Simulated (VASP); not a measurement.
A run of VASP 6.6.1 is set up as follows.

File INCAR:

```
SYSTEM = KNaICl
PREC = Accurate
ENCUT = 500
EDIFF = 1E-6
ISMEAR = 0
SIGMA = 0.05
LREAL = .FALSE.
LASPH = .TRUE.
NELM = 120
ALGO = Normal
ISIF = 2
LWAVE = .FALSE.
LCHARG = .FALSE.
NBANDS = 23
GGA_COMPAT = .FALSE.
```

KPOINTS

```
Automatic mesh
0
G
  6 6 4
  0 0 0
```

File POSCAR:

```
KNaICl
1.0
    4.3185170347      0.0000000000      0.0000000000
    0.0000000000      4.3185170347      0.0000000000
    0.0000000000      0.0000000000      6.1582052915
K Na I Cl
1 1 1 1
Direct
    0.5000000000      0.5000000000      0.5000000000
    0.0000000000      0.0000000000      0.0000000000
    0.5000000000      0.5000000000      0.0000000000
    0.0000000000      0.0000000000      0.5000000000
```

Potentials or basis: VASP PAW LDA potentials, release 64 (K_sv, Na_pv, I, Cl).

Launch:

```console
$ cat potpaw_LDA.64/K_sv/POTCAR potpaw_LDA.64/Na_pv/POTCAR potpaw_LDA.64/I/POTCAR potpaw_LDA.64/Cl/POTCAR > POTCAR
$ mpirun -np 1 vasp_std > vasp.out
```

Task: What does it give for the band gap on the k mesh?

Result: 4.12 eV.

Task: What does it give for the pressure?

Result: 1.4 GPa.

Stress tensor (GPa, compression positive):
```
0.40 0.00 0.00
0.00 0.40 0.00
0.00 0.00 3.34
```

Caveat: spin-orbit coupling is left out, which moves the levels of the heavy elements.

Timing: the LDA single point behind this (4 atoms in its input) needed 79 s (wall time) on one MPI rank of Intel Xeon 8481C. The host was shared with other jobs, which can slow a run.
